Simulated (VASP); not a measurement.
Set up this calculation in VASP 6.6.1, as the native input.

```
Task                   : single point
Functional             : PBE
Potentials or basis    : VASP PAW PBE potentials, release 64 (Yb, B)
Cutoff                 : 520 eV
k mesh                 : 14 × 14 × 10
Occupations            : gaussian, width 0.05 eV
Spin                   : no spin polarisation
Dipole correction      : no
Further INCAR settings : ALGO = Normal; EDIFF = 1e-07; NBANDS = 22
```

The structure of YbB2 lies in POSCAR:

```
YbB2
1.0
    3.2094440823      0.0000000000      0.0000000000
   -1.6047220412      2.7794601073      0.0000000000
    0.0000000000      0.0000000000      3.8157873919
Yb B
1 2
Direct
    0.0000000000      0.0000000000      0.0000000000
    0.3333333333      0.6666666667      0.5000000000
    0.6666666667      0.3333333333      0.5000000000
```

The input as run:

INCAR

```
SYSTEM = YbB2
ALGO = Normal
EDIFF = 1E-7
ENCUT = 520
GGA = PE
ISIF = 2
ISMEAR = 0
LASPH = .True.
LCHARG = .False.
LREAL = .False.
LWAVE = .False.
NBANDS = 22
NELM = 100
PREC = Accurate
SIGMA = 0.05
```

KPOINTS

```
k-points
0
Gamma
  14 14 10
  0 0 0
```

Potentials or basis: VASP PAW PBE potentials, release 64 (Yb, B).

The run is started by

```bash
$ cat potpaw_PBE.64/Yb/POTCAR potpaw_PBE.64/B/POTCAR > POTCAR
$ mpirun -np 1 vasp_std > vasp.out
```

It gave:

```
Pressure               : 3.5 GPa
Band gap on the k mesh : zero (bands 15 and 16 overlap by 1.30 eV)
```

Caveat: the cell stands under pressure; spin-orbit coupling is left out, which moves the levels of the heavy elements.

Run time: 4 min on 1 thread of Intel(R) Xeon(R) Platinum 8488C (Sapphire Rapids), with other jobs on the host, peak memory 0.25 GiB.
